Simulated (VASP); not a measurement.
# Si (Fd-3m) in VASP: single point with PBE

Aim: the single point of Si with PBE.

All numbers are computed with VASP 6.6.1; they aren't measurements. Logs are shortened: lines on timing, memory, paths and dates and some standing lists are left out, and cuts for length are marked.

**1. The cell of the first run**

The structure is cubic, space group Fd-3m (No. 227). Conventional cell: a = 5.470 Å, b = 5.470 Å, c = 5.470 Å, α = 90.00°, β = 90.00°, γ = 90.00°. Si (site symmetry -43m) has 4 Si at 2.37 Å within 3.1 Å.

**2. Single point, PBE**

INCAR reads:

```
  PREC = Accurate
  ENCUT = 500
  EDIFF = 1E-6
  ISMEAR = 0
  SIGMA = 0.02
  LREAL = False
  LASPH = True
  NELM = 120
  ALGO = Normal
  ISIF = 2
  LWAVE = False
  LCHARG = True
  GGA = PE
  LELF = True
  LVHAR = True
  NBANDS = 11
  GGA_COMPAT = False
```

KPOINTS reads:

```
Automatic mesh
0
Gamma
  10 10 10
```

POSCAR reads:

```
Si
1.0
    0.0000000000      2.7351085438      2.7351085438
    2.7351085438      0.0000000000      2.7351085438
    2.7351085438      2.7351085438      0.0000000000
Si
2
Direct
    0.0000000000      0.0000000000      0.0000000000
    0.2500000000      0.2500000000      0.2500000000
```

Potentials or basis: VASP PAW PBE potentials, release 64 (Si).

Started as:

```console
cat potpaw_PBE.64/Si/POTCAR > POTCAR
mpirun -np 1 vasp_std > vasp.out
```

OUTCAR:

```text
PREC = Accurate
   ENCUT = 500
   EDIFF = 1E-6
   ISMEAR = 0
   LREAL = False
   LASPH = True
   NELM = 120
   ISIF = 2
   GGA = PE

 ion  position               nearest neighbor table
   1  0.000  0.000  0.000-   2 2.37   2 2.37   2 2.37   2 2.37
   2  0.250  0.250  0.250-   1 2.37   1 2.37   1 2.37   1 2.37

  LATTYP: Found a face centered cubic cell.
 ALAT       =     5.4702170876

  Lattice vectors:

 A1 = (   0.0000000000,   2.7351085438,   2.7351085438)
 A2 = (   2.7351085438,   0.0000000000,   2.7351085438)
 A3 = (   2.7351085438,   2.7351085438,   0.0000000000)

Analysis of symmetry for initial positions (statically):
=====================================================================
 Subroutine PRICEL returns:
 Original cell was already a primitive cell.

 Routine SETGRP: Setting up the symmetry group for a
 face centered cubic supercell.

 Subroutine GETGRP returns: Found 48 space group operations
 (whereof 24 operations were pure point group operations)
 out of a pool of 48 trial point group operations.

The static configuration has the point symmetry T_d .
 The point group associated with its full space group is O_h .

Analysis of symmetry for dynamics (positions and initial velocities):
=====================================================================
 Subroutine PRICEL returns:
 Original cell was already a primitive cell.

 Routine SETGRP: Setting up the symmetry group for a
 face centered cubic supercell.

 Subroutine GETGRP returns: Found 48 space group operations
 (whereof 24 operations were pure point group operations)
 out of a pool of 48 trial point group operations.

The dynamic configuration has the point symmetry T_d .
 The point group associated with its full space group is O_h .

 Subroutine INISYM returns: Found 48 space group operations
 (whereof 24 operations are pure point group operations),
 and found     1 'primitive' translations

----------------------------------------------------------------------------------------

                                     Primitive cell

  volume of cell :      40.9217

  direct lattice vectors                    reciprocal lattice vectors
     0.000000000  2.735108544  2.735108544    -0.182808101  0.182808101  0.182808101
     2.735108544  0.000000000  2.735108544     0.182808101 -0.182808101  0.182808101
     2.735108544  2.735108544  0.000000000     0.182808101  0.182808101 -0.182808101

  length of vectors
     3.868027597  3.868027597  3.868027597     0.316632920  0.316632920  0.316632920

  position of ions in fractional coordinates (direct lattice)
     0.000000000  0.000000000  0.000000000
     0.250000000  0.250000000  0.250000000

  ion indices of the primitive-cell ions
   primitive index   ion index
                 1           1
                 2           2

----------------------------------------------------------------------------------------

 KPOINTS: Automatic mesh

Automatic generation of k-mesh.
 Grid dimensions read from file:
 generate k-points for:   10   10   10

 Generating k-lattice:

  Cartesian coordinates                     Fractional coordinates (reciprocal lattice)
    -0.018280810  0.018280810  0.018280810     0.100000000  0.000000000  0.000000000
     0.018280810 -0.018280810  0.018280810     0.000000000  0.100000000  0.000000000
     0.018280810  0.018280810 -0.018280810     0.000000000  0.000000000  0.100000000

  Length of vectors
     0.031663292  0.031663292  0.031663292

  Shift w.r.t. Gamma in fractional coordinates (k-lattice)
     0.000000000  0.000000000  0.000000000

 Subroutine IBZKPT returns following result:
 ===========================================

 Found     47 irreducible k-points:

 Following reciprocal coordinates:
            Coordinates               Weight
  0.000000  0.000000  0.000000      1.000000
  0.100000  0.000000  0.000000      8.000000
  0.200000  0.000000  0.000000      8.000000
  0.300000  0.000000  0.000000      8.000000
  0.400000  0.000000  0.000000      8.000000
  0.500000  0.000000  0.000000      4.000000
[... 16 lines left out ...]
  0.300000  0.300000  0.000000      6.000000
  0.400000  0.300000  0.000000     24.000000
 [... further k-points ...]
   k-points           NKPTS =     47   k-points in BZ     NKDIM =     47   number of bands    NBANDS=     11
   number of dos      NEDOS =    301   number of ions     NIONS =      2
   total plane-waves  NPLWV =  21952
   dimension x,y,z NGX =    28 NGY =   28 NGZ =   28
   dimension x,y,z NGXF=    56 NGYF=   56 NGZF=   56
   ions per type =               2
   NGX,Y,Z   is equivalent  to a cutoff of  12.03, 12.03, 12.03 a.u.
   NGXF,Y,Z  is equivalent  to a cutoff of  24.07, 24.07, 24.07 a.u.
 SYSTEM =  unknown system
   PREC   = accura    normal or accurate (medium, high low for compatibility)
   ISTART =      0    job   : 0-new  1-cont  2-samecut
   ICHARG =      2    charge: 1-file 2-atom 10-const
   ISPIN  =      1    spin polarized calculation?
   LNONCOLLINEAR =      F non collinear calculations
   LSORBIT =      F    spin-orbit coupling
   LASPH  =      T    aspherical Exc in radial PAW
   ENCUT  =  500.0 eV  36.75 Ry    6.06 a.u.   7.05  7.05  7.05*2*pi/ulx,y,z
   NELM   =    120;   NELMIN=  2; NELMDL= -5     # of ELM steps
   EDIFF  = 0.1E-05   stopping-criterion for ELM
   LREAL  =      F    real-space projection
   EDIFFG = 0.1E-04   stopping-criterion for IOM
   NSW    =      0    number of steps for IOM
   IBRION =     -1    ionic relax: 0-MD 1-quasi-New 2-CG
   NFREE  =      0    steps in history (QN), initial steepest desc. (CG)
   ISIF   =      2    stress and relaxation
   ISYM   =      2    0-nonsym 1-usesym 2-fastsym
   POTIM  = 0.5000    time-step for ionic-motion
   TEBEG  =    0.0;   TEEND  =   0.0 temperature during run
   PSTRESS=    0.0 pullay stress
   NELECT =       8.0000    total number of electrons
   NUPDOWN=      -1.0000    fix difference up-down
   EMIN   =  10.00;   EMAX   =-10.00  energy-range for DOS
   EFERMI =   0.00;   METHOD = LEGACY
   ISMEAR =     0;   SIGMA  =   0.02  broadening in eV -4-tet -1-fermi 0-gaus
   EFERMI_NEDOS =   21; number of points for ismear=-14 and -15
   IALGO  =     38    algorithm
   IMIX   =      4    mixing-type and parameters
     AMIX     =   0.40;   BMIX     =  1.00
     AMIX_MAG =   1.60;   BMIX_MAG =  1.00
  volume/ion in A,a.u.               =      20.46       138.08
  Fermi-wavevector in a.u.,A,eV,Ry     =   0.950139  1.795501 12.282839  0.902763
  Thomas-Fermi vector in A             =   2.078487
   LORBIT       =      0    0 simple, 1 ext, 2 COOP (PROOUT), +10 PAW based schemes
   GGA     = PE    functional components
   LHFCALC =     F    Hartree Fock is set to
   AEXX    =    0.0000 exact exchange contribution
   IVDW    =     0    specifies the selected vdW correction
   LEPSILON=     F    determine dielectric tensor
   LRPA    =     F    only Hartree local field effects (RPA)
 non-spin polarized calculation
 Gauss-broadening in eV      SIGMA  =   0.02
  energy-cutoff  :      500.00
  volume of cell :       40.92
 maximum number of plane-waves:      1056
   NGX = 15   NGY = 15   NGZ = 15

 number of electron       8.0000000 magnetization

 Free energy of the ion-electron system (eV)
  ---------------------------------------------------
  ext. energy  EPLUGINS =         0.00000000
  ---------------------------------------------------
  free energy    TOTEN  =       -10.84918296 eV

  energy without entropy =      -10.84918296  energy(sigma->0) =      -10.84918296

 E-fermi :   5.7072     XC(G=0):  -9.3242

 val. band max:        5.6078693349   @ k =   0.0000   0.0000   0.0000
 cond. band min:       6.2271087552   @ k =   0.4000   0.4000   0.0000
 fundamental gap:      0.6192394202
 Fermi energy:         5.7071704686

 k-point     1 :       0.0000    0.0000    0.0000
  band No.  band energies     occupation
      1      -6.2013      2.00000
      2       5.6079      2.00000
      3       5.6079      2.00000
      4       5.6079      2.00000
      5       8.1645      0.00000
      6       8.1645      0.00000
      7       8.1645      0.00000
      8       8.7324      0.00000
      9      13.3167      0.00000
     10      13.3167      0.00000
     11      13.4819      0.00000

 k-point     2 :       0.1000    0.0000    0.0000
  band No.  band energies     occupation
      1      -6.0728      2.00000
      2       4.4659      2.00000
      3       5.4143      2.00000
      4       5.4143      2.00000
      5       8.1285      0.00000
      6       8.4500      0.00000
      7       8.4500      0.00000
      8       9.7046      0.00000
      9      12.9672      0.00000
     10      12.9672      0.00000
     11      14.0113      0.00000

 k-point     3 :       0.2000    0.0000    0.0000
  band No.  band energies     occupation
      1      -5.6936      2.00000
      2       2.6269      2.00000
      3       5.0408      2.00000
      4       5.0408      2.00000
      5       7.7577      0.00000
      6       8.9517      0.00000
      7       8.9517      0.00000
      8      11.4795      0.00000
      9      12.6566      0.00000
     10      12.6566      0.00000
     11      14.6807      0.00000

 k-point     4 :       0.3000    0.0000    0.0000
  band No.  band energies     occupation
      1      -5.0907      2.00000
      2       0.8700      2.00000
      3       4.7109      2.00000
      4       4.7109      2.00000
      5       7.3939      0.00000
      6       9.1326      0.00000
      7       9.1326      0.00000
      8      13.1027      0.00000
      9      13.1815      0.00000
     10      13.1815      0.00000
     11      14.4270      0.00000
[... 239 lines left out ...]
 k-point    22 :      -0.2000    0.2000    0.0000
  band No.  band energies     occupation
      1      -4.8787      2.00000
      2       1.1624      2.00000
      3       2.6771      2.00000
      4       4.7774      2.00000
      5       8.4570      0.00000
      6       9.5724      0.00000
      7       9.8757      0.00000
      8      11.2613      0.00000
      9      11.7402      0.00000
     10      16.2056      0.00000
     11      16.2252      0.00000

 k-point    23 :       0.3000    0.3000    0.0000
  band No.  band energies     occupation
      1      -4.6809      2.00000
      2       1.2041      2.00000
      3       3.4275      2.00000
      4       3.4275      2.00000
      5       6.4984      0.00000
      6       8.0450      0.00000
      7      12.1760      0.00000
      8      12.1760      0.00000
      9      14.5068      0.00000
     10      15.0299      0.00000
     11      17.9198      0.00000

 k-point    24 :       0.4000    0.3000    0.0000
  band No.  band energies     occupation
      1      -4.0802      2.00000
      2       0.2162      2.00000
      3       2.8168      2.00000
      4       3.2260      2.00000
      5       6.6858      0.00000
      6       7.8743      0.00000
      7      12.4592      0.00000
      8      12.6007      0.00000
      9      16.0147      0.00000
     10      16.1401      0.00000
     11      17.6234      0.00000

 [... further k-points ...]
[... 5 lines left out ...]
  --------------------------------------------------------------------------------------
  -------------------------------------------------------------------------------------
  Total       -0.0194237     -0.0194237     -0.0194237      0.0000000      0.0000000     -0.0000000
  in kB       -0.7604822     -0.7604822     -0.7604822      0.0000000      0.0000000     -0.0000000
  external PRESSURE =      -0.7604822 kB  Pullay stress =       0.0000000 kB

 VOLUME and BASIS-vectors are now :
 -----------------------------------------------------------------------------
  energy-cutoff  :      500.00
  volume of cell :       40.92
      direct lattice vectors                 reciprocal lattice vectors
     0.000000000  2.735108544  2.735108544    -0.182808101  0.182808101  0.182808101
     2.735108544  0.000000000  2.735108544     0.182808101 -0.182808101  0.182808101
     2.735108544  2.735108544  0.000000000     0.182808101  0.182808101 -0.182808101

 POSITION                                       TOTAL-FORCE (eV/Angst)
 -----------------------------------------------------------------------------------
      0.00000      0.00000      0.00000         0.000000      0.000000      0.000000
      1.36755      1.36755      1.36755        -0.000000     -0.000000     -0.000000
 -----------------------------------------------------------------------------------
    total drift:                                0.000000      0.000000     -0.000000

  FREE ENERGIE OF THE ION-ELECTRON SYSTEM (eV)
  ---------------------------------------------------
  free  energy   TOTEN  =       -10.8491829630 eV

  energy  without entropy=      -10.8491829630  energy(sigma->0) =      -10.84918296
```

Wall time 11 s (1 thread of Intel Xeon 8481C, shared host); peak memory 0.15 GiB.

What came out:

```
Free energy            : -10.8492 eV
Pressure               : -0.1 GPa
Band gap on the k mesh : 0.62 eV (least direct gap 2.56 eV)
```
